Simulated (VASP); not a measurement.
Set up this calculation in VASP 6.6.1, as the native input.

* Task: single point
* Functional: PBE
* Potentials or basis: VASP PAW PBE potentials, release 64 (Nb_sv, S, N)
* Cutoff: 520 eV
* k mesh: 10 × 10 × 6
* Occupations: gaussian, width 0.1 eV
* Spin: no spin polarisation
* Dipole correction: no
* Further INCAR settings: ALGO = Normal; EDIFF = 1e-07; NBANDS = 33

The structure of NbSN lies in POSCAR:

```
NbSN
1.0
    3.4166379409      0.0000000000      0.0000000000
    0.0000000000      3.4166379409      0.0000000000
    0.0000000000      0.0000000000      5.8691136004
Nb S N
2 2 2
Direct
    0.5000000000      0.0000000000      0.1917003494
    0.0000000000      0.5000000000      0.8082996506
    0.5000000000      0.0000000000      0.6178714859
    0.0000000000      0.5000000000      0.3821285141
    0.5000000000      0.5000000000      0.0000000000
    0.0000000000      0.0000000000      0.0000000000
```

These files were run (other wordings do the same):

INCAR

```
SYSTEM = NbSN
PREC     = Accurate       ! precision mode
ENCUT    = 520            ! plane-wave cutoff, eV
EDIFF    = 1E-7           ! SCF threshold, eV
ISMEAR   = 0              ! smearing method
SIGMA    = 0.1            ! smearing width, eV
LREAL    = .False.        ! projectors in reciprocal space
LASPH    = .True.         ! aspherical terms in the spheres
NELM     = 100            ! most SCF steps
ALGO     = Normal         ! electronic algorithm
ISIF     = 2              ! what is computed and relaxed
LWAVE    = .False.        ! write WAVECAR
LCHARG   = .False.        ! write CHGCAR
GGA      = PE             ! functional
NBANDS   = 33             ! bands
```

KPOINTS

```
regular mesh
0
Gamma
  10 10 6
  0 0 0
```

Potentials or basis: VASP PAW PBE potentials, release 64 (Nb_sv, S, N).

Command:

```sh
$ cat potpaw_PBE.64/Nb_sv/POTCAR potpaw_PBE.64/S/POTCAR potpaw_PBE.64/N/POTCAR > POTCAR
$ mpirun -np 1 vasp_std > vasp.out
```

It gave:

```
Pressure               : 31.7 GPa
Largest force          : 0.008 eV/Å
Band gap on the k mesh : zero (bands 24 and 25 overlap by 0.31 eV)
```

Caveat: the cell stands under pressure.

Run time: 2.3 min on 1 thread of AMD EPYC 9R45 96-Core Processor (Zen 5), with other jobs on the host, peak memory 0.27 GiB.
